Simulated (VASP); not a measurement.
# Dy3GaS2 (P-6m2) in VASP: relaxation of cell and atoms with PBE

Aim: the relaxation of cell and atoms of Dy3GaS2 with PBE.

All numbers are computed with VASP 6.6.1; they aren't measurements. Logs are shortened: lines on timing, memory, paths and dates and some standing lists are left out, and cuts for length are marked.

**1. The cell of the first run**

It takes space group P-6m2 (No. 187, hexagonal). The conventional cell has a = 4.673 Å, b = 4.673 Å, c = 8.654 Å, α = 90.00°, β = 90.00°, γ = 120.00°. Within 3.4 Å of Dy (site symmetry 3m) lie 2 Dy at 2.49 to 3.08 Å and 3 Ga at 2.97 Å and 3 S at 3.36 Å. Dy (site symmetry -6m2) has 6 S at 2.90 Å and 2 Dy at 3.08 Å within 3.8 Å. Ga (site symmetry -6m2) has 6 Dy at 2.97 Å within 3.9 Å. S (site symmetry 3m) has 1 S at 2.15 Å and 3 Dy at 2.90 Å within 3.0 Å.

The cell was generated, and may not be a known phase.

**2. Relaxation of cell and atoms, PBE**

INCAR

```
SYSTEM = Dy3GaS2
  PREC = Accurate
  ENCUT = 500
  EDIFF = 1E-7
  ISMEAR = 0
  SIGMA = 0.2
  LREAL = .FALSE.
  LASPH = .TRUE.
  NELM = 200
  ALGO = Normal
  ISIF = 3
  LWAVE = .FALSE.
  LCHARG = .FALSE.
  GGA = PE
  IBRION = 2
  NSW = 36
  EDIFFG = -0.08
  GGA_COMPAT = .FALSE.
  NELMIN = 4
  LMAXMIX = 6
```

KPOINTS

```
Automatic mesh
0
G
  4 4 2
  0 0 0
```

POSCAR

```
Dy3GaS2
1.0
    4.6734551100      0.0000000000      0.0000000000
   -2.3367275500      4.0473308500      0.0000000000
    0.0000000000      0.0000000000      8.6537316300
Dy Ga S
3 1 2
Direct
    0.3333333300      0.6666666700      0.6437581100
    0.3333333300      0.6666666700      0.3562418900
    0.3333333300      0.6666666700      0.0000000000
    0.6666666700      0.3333333300      0.5000000000
    0.0000000000      0.0000000000      0.8758221500
    0.0000000000      0.0000000000      0.1241778500
```

Potentials or basis: VASP PAW PBE potentials, release 64 (Dy_3, Ga_d, S), 4f in core.

Started as:

```console
$ cat potpaw_PBE.64/Dy_3/POTCAR potpaw_PBE.64/Ga_d/POTCAR potpaw_PBE.64/S/POTCAR > POTCAR
$ mpirun -np 1 vasp_std > vasp.out
```

OUTCAR:

```text
SYSTEM = Dy3GaS2
   PREC = Accurate
   ENCUT = 500
   EDIFF = 1E-7
   ISMEAR = 0
   LREAL = .FALSE.
   LASPH = .TRUE.
   NELM = 200
   ISIF = 3
   GGA = PE
   IBRION = 2
   NSW = 36
   EDIFFG = -0.08
   NELMIN = 4

 ion  position               nearest neighbor table
   1  0.333  0.667  0.644-   2 2.49   4 2.97   4 2.97   4 2.97   3 3.08
   2  0.333  0.667  0.356-   1 2.49   4 2.97   4 2.97   4 2.97   3 3.08
   3  0.333  0.667  0.000-   5 2.90   6 2.90   5 2.90   6 2.90   5 2.90   6 2.90   1 3.08   2 3.08

   4  0.667  0.333  0.500-   1 2.97   2 2.97   1 2.97   2 2.97   1 2.97   2 2.97
   5  0.000  0.000  0.876-   6 2.15   3 2.90   3 2.90   3 2.90
   6  0.000  0.000  0.124-   5 2.15   3 2.90   3 2.90   3 2.90

  LATTYP: Found a hexagonal cell.
 ALAT       =     4.6734551100
 C/A-ratio  =     1.8516774905

  Lattice vectors:

 A1 = (   4.6734551100,   0.0000000000,   0.0000000000)
 A2 = (  -2.3367275500,   4.0473308500,   0.0000000000)
 A3 = (   0.0000000000,   0.0000000000,   8.6537316300)

Analysis of symmetry for initial positions (statically):
=====================================================================
 Subroutine PRICEL returns:
 Original cell was already a primitive cell.

 Routine SETGRP: Setting up the symmetry group for a
 hexagonal supercell.

 Subroutine GETGRP returns: Found 12 space group operations
 (whereof 12 operations were pure point group operations)
 out of a pool of 24 trial point group operations.

The static configuration has the point symmetry D_3h.

Analysis of symmetry for dynamics (positions and initial velocities):
=====================================================================
 Subroutine PRICEL returns:
 Original cell was already a primitive cell.

 Routine SETGRP: Setting up the symmetry group for a
 hexagonal supercell.

 Subroutine GETGRP returns: Found 12 space group operations
 (whereof 12 operations were pure point group operations)
 out of a pool of 24 trial point group operations.

The dynamic configuration has the point symmetry D_3h.

 Subroutine INISYM returns: Found 12 space group operations
 (whereof 12 operations are pure point group operations),
 and found     1 'primitive' translations

----------------------------------------------------------------------------------------

                                     Primitive cell

  volume of cell :     163.6855

  direct lattice vectors                    reciprocal lattice vectors
     4.673455110  0.000000000  0.000000000     0.213974453  0.123538208  0.000000000
    -2.336727550  4.047330850  0.000000000     0.000000000  0.247076416  0.000000000
     0.000000000  0.000000000  8.653731630     0.000000000  0.000000000  0.115557085

  length of vectors
     4.673455110  4.673455109  8.653731630     0.247076416  0.247076416  0.115557085

  position of ions in fractional coordinates (direct lattice)
     0.333333330  0.666666670  0.643758110
     0.333333330  0.666666670  0.356241890
     0.333333330  0.666666670  0.000000000
     0.666666670  0.333333330  0.500000000
     0.000000000  0.000000000  0.875822150
     0.000000000  0.000000000  0.124177850

  ion indices of the primitive-cell ions
   primitive index   ion index
                 1           1
                 2           2
                 3           3
                 4           4
                 5           5
                 6           6

----------------------------------------------------------------------------------------

 KPOINTS: Automatic mesh

Automatic generation of k-mesh.
 Grid dimensions read from file:
 generate k-points for:    4    4    2

 Generating k-lattice:

  Cartesian coordinates                     Fractional coordinates (reciprocal lattice)
     0.053493613  0.030884552  0.000000000     0.250000000  0.000000000  0.000000000
     0.000000000  0.061769104  0.000000000     0.000000000  0.250000000  0.000000000
     0.000000000  0.000000000  0.057778542     0.000000000  0.000000000  0.500000000

  Length of vectors
     0.061769104  0.061769104  0.057778542

  Shift w.r.t. Gamma in fractional coordinates (k-lattice)
     0.000000000  0.000000000  0.000000000

 Subroutine IBZKPT returns following result:
 ===========================================

 Found      8 irreducible k-points:

 Following reciprocal coordinates:
            Coordinates               Weight
  0.000000  0.000000  0.000000      1.000000
  0.250000  0.000000  0.000000      6.000000
  0.500000  0.000000  0.000000      3.000000
  0.250000  0.250000  0.000000      6.000000
  0.000000  0.000000  0.500000      1.000000
  0.250000  0.000000  0.500000      6.000000
  0.500000  0.000000  0.500000      3.000000
  0.250000  0.250000  0.500000      6.000000
   k-points           NKPTS =      8   k-points in BZ     NKDIM =      8   number of bands    NBANDS=     31
   number of dos      NEDOS =    301   number of ions     NIONS =      6
   total plane-waves  NPLWV =  82944
   dimension x,y,z NGX =    36 NGY =   36 NGZ =   64
   dimension x,y,z NGXF=    72 NGYF=   72 NGZF=  128
   ions per type =               3   1   2
   NGX,Y,Z   is equivalent  to a cutoff of  12.81, 12.81, 12.29 a.u.
   NGXF,Y,Z  is equivalent  to a cutoff of  25.61, 25.61, 24.59 a.u.
 SYSTEM =  Dy3GaS2
   PREC   = accura    normal or accurate (medium, high low for compatibility)
   ISTART =      0    job   : 0-new  1-cont  2-samecut
   ICHARG =      2    charge: 1-file 2-atom 10-const
   ISPIN  =      1    spin polarized calculation?
   LNONCOLLINEAR =      F non collinear calculations
   LSORBIT =      F    spin-orbit coupling
   LASPH  =      T    aspherical Exc in radial PAW
   ENCUT  =  500.0 eV  36.75 Ry    6.06 a.u.   8.52  8.52 15.78*2*pi/ulx,y,z
   NELM   =    200;   NELMIN=  4; NELMDL= -5     # of ELM steps
   EDIFF  = 0.1E-06   stopping-criterion for ELM
   LREAL  =      F    real-space projection
   EDIFFG = -.8E-01   stopping-criterion for IOM
   NSW    =     36    number of steps for IOM
   IBRION =      2    ionic relax: 0-MD 1-quasi-New 2-CG
   NFREE  =      1    steps in history (QN), initial steepest desc. (CG)
   ISIF   =      3    stress and relaxation
   ISYM   =      2    0-nonsym 1-usesym 2-fastsym
   POTIM  = 0.5000    time-step for ionic-motion
   TEBEG  =    0.0;   TEEND  =   0.0 temperature during run
   PSTRESS=    0.0 pullay stress
   NELECT =      52.0000    total number of electrons
   NUPDOWN=      -1.0000    fix difference up-down
   EMIN   =  10.00;   EMAX   =-10.00  energy-range for DOS
   EFERMI =   0.00;   METHOD = LEGACY
   ISMEAR =     0;   SIGMA  =   0.20  broadening in eV -4-tet -1-fermi 0-gaus
   EFERMI_NEDOS =   21; number of points for ismear=-14 and -15
   IALGO  =     38    algorithm
   IMIX   =      4    mixing-type and parameters
     AMIX     =   0.40;   BMIX     =  1.00
     AMIX_MAG =   1.60;   BMIX_MAG =  1.00
  volume/ion in A,a.u.               =      27.28       184.10
  Fermi-wavevector in a.u.,A,eV,Ry     =   1.117050  2.110918 16.977354  1.247800
  Thomas-Fermi vector in A             =   2.253669
   LORBIT       =      0    0 simple, 1 ext, 2 COOP (PROOUT), +10 PAW based schemes
   GGA     = PE    functional components
   LHFCALC =     F    Hartree Fock is set to
   AEXX    =    0.0000 exact exchange contribution
   IVDW    =     0    specifies the selected vdW correction
   LEPSILON=     F    determine dielectric tensor
   LRPA    =     F    only Hartree local field effects (RPA)
 conjugate gradient relaxation of ions
 non-spin polarized calculation
 Gauss-broadening in eV      SIGMA  =   0.20
  energy-cutoff  :      500.00
  volume of cell :      163.69
 maximum number of plane-waves:      4180
 NGX is ok and might be reduce to    36

--------------------------------------- Ionic step        1  -------------------------------------------

 number of electron      52.0000008 magnetization

 Free energy of the ion-electron system (eV)
  ---------------------------------------------------
  ext. energy  EPLUGINS =         0.00000000
  ---------------------------------------------------
  free energy    TOTEN  =       -25.44720925 eV

  energy without entropy =      -25.30514668  energy(sigma->0) =      -25.37617796

------------------------ aborting loop because EDIFF is reached ----------------------------------------

  FORCE on cell =-STRESS in cart. coord.  units (eV):
  Direction    XX          YY          ZZ          XY          YZ          ZX
  --------------------------------------------------------------------------------------
  -------------------------------------------------------------------------------------
  Total       -7.3036670     -7.3036670     20.7524398     -0.0000000     -0.0000000      0.0000000
  in kB      -71.4893487    -71.4893487    203.1278819     -0.0000001     -0.0000000      0.0000000
  external PRESSURE =      20.0497282 kB  Pullay stress =       0.0000000 kB
[... 101 lines left out ...]
  FREE ENERGIE OF THE ION-ELECTRON SYSTEM (eV)
  ---------------------------------------------------
  free  energy   TOTEN  =       -31.7117071092 eV

  energy  without entropy=      -31.6540008231  energy(sigma->0) =      -31.68285397

 E-fermi :   3.7943     XC(G=0):  -9.4092

 val. band max:        3.7218056309   @ k =   0.0000   0.0000   0.5000
 cond. band min:       3.7989228255   @ k =   0.5000   0.0000   0.5000
 fundamental gap:      0.0771171946
 Fermi energy:         3.7942766079

 k-point     1 :       0.0000    0.0000    0.0000
  band No.  band energies     occupation
      1     -20.6095      2.00000
      2     -20.5734      2.00000
      3     -20.5734      2.00000
      4     -20.5705      2.00000
      5     -20.5680      2.00000
      6     -20.5680      2.00000
[... 261 lines left out ...]
     30       5.2415      0.00000
     31       5.6342      0.00000

[... ionic steps 4 to 8 ...]

--------------------------------------- Ionic step        9  -------------------------------------------

 number of electron      51.9999994 magnetization

------------------------ aborting loop because EDIFF is reached ----------------------------------------

  FORCE on cell =-STRESS in cart. coord.  units (eV):
  Direction    XX          YY          ZZ          XY          YZ          ZX
  --------------------------------------------------------------------------------------
  -------------------------------------------------------------------------------------
  Total       -0.8248629     -0.8248629     -0.2793439     -0.0000000      0.0000000      0.0000000
  in kB       -9.4113826     -9.4113826     -3.1872115     -0.0000000      0.0000000      0.0000000
  external PRESSURE =      -7.3366589 kB  Pullay stress =       0.0000000 kB
[... 65 lines left out ...]
  energy  without entropy=      -33.1067043180  energy(sigma->0) =      -33.12241094

--------------------------------------- Ionic step       11  -------------------------------------------

 number of electron      51.9999989 magnetization

 Free energy of the ion-electron system (eV)
  ---------------------------------------------------
  ext. energy  EPLUGINS =         0.00000000
  ---------------------------------------------------
  free energy    TOTEN  =       -33.14322373 eV

  energy without entropy =      -33.11320997  energy(sigma->0) =      -33.12821685

 E-fermi :   5.0106     XC(G=0): -10.3209

 val. band max:        4.9731612686   @ k =   0.5000   0.0000   0.5000
 cond. band min:       5.1525839053   @ k =   0.2500   0.2500   0.5000
 fundamental gap:      0.1794226367
 Fermi energy:         5.0105836706

 k-point     1 :       0.0000    0.0000    0.0000
  band No.  band energies     occupation
      1     -18.9595      2.00000
      2     -18.7452      2.00000
      3     -18.7452      2.00000
      4     -18.6092      2.00000
      5     -18.4603      2.00000
      6     -18.4196      2.00000
[... 294 lines left out ...]
  FREE ENERGIE OF THE ION-ELECTRON SYSTEM (eV)
  ---------------------------------------------------
  free  energy   TOTEN  =       -33.1432237348 eV

  energy  without entropy=      -33.1132099706  energy(sigma->0) =      -33.12821685

 reached required accuracy - stopping structural energy minimisation
```

Wall time 7.7 min (1 thread of Intel Xeon Platinum 8488C (Sapphire Rapids), shared host); peak memory 0.31 GiB.

What came out:

| Quantity | Value |
| --- | --- |
| Free energy | -33.1432 eV |
| Relaxed volume | 23.15 Å³/atom |
| Relaxed cell | a = 3.807 Å, b = 3.807 Å, c = 11.064 Å, α = 90.00°, β = 90.00°, γ = 120.00° |
| Space group after relaxing (to 0.1 Å) | P-6m2 (No. 187) |
| Energy gained by relaxing | 1282.7 meV/atom |
| Ionic steps | 11 |
| Pressure after relaxing | 0.0 GPa |
| Largest force after relaxing | 0.016 eV/Å |
| Band gap on the k mesh | zero (bands 26 and 27 overlap by 0.79 eV) |

Forces on the atoms (eV/Å):
```
Dy   0.000  0.000 -0.016
Dy   0.000  0.000  0.016
Dy   0.000  0.000  0.000
Ga   0.000  0.000  0.000
S    0.000  0.000  0.014
S    0.000  0.000 -0.014
```

The path:
```
step  energy change (eV)  largest force (eV/Å)  pressure (GPa)  volume (Å³)
   1              0.0000                3.6487            2.00       163.69
   2             -4.8869                2.2649           -5.19       169.22
   3             -6.2645                0.9576           -8.67       170.26
   4             -6.3987                0.7325           -9.23       170.20
   5             -7.4150                0.3877            5.68       129.58
   6             -7.6175                0.5351           -0.35       139.38
   7             -7.6618                0.3583            0.14       138.65
   8             -7.6784                0.2429            0.78       137.81
   9             -7.6899                0.0981           -0.73       140.42
  10             -7.6909                0.1295           -0.43       139.85
  11             -7.6960                0.0164            0.01       138.89
```

Final structure:
```
Dy Ga S
1.0
     3.80721    0.00000    0.00000
    -1.90360    3.29714    0.00000
     0.00000    0.00000   11.06419
Dy Ga S
3 1 2
Direct
  0.33333 0.66667 0.67888
  0.33333 0.66667 0.32112
  0.33333 0.66667 0.00000
  0.66667 0.33333 0.50000
  0.00000 0.00000 0.83979
  0.00000 0.00000 0.16021
```

Caveat: the k points lie up to 0.48 Å⁻¹ apart in the final cell, too coarse for converged energies and pressures of a metal; the volume moved by over 15 % at a fixed basis, so the end points are rough; spin-orbit coupling is left out, which moves the levels of the heavy elements; the 4f electrons are frozen in the core, so they carry no moment and show no levels; the run has no spin polarisation.

The gap in the log of VASP goes by the Fermi energy; the results here count the filled bands.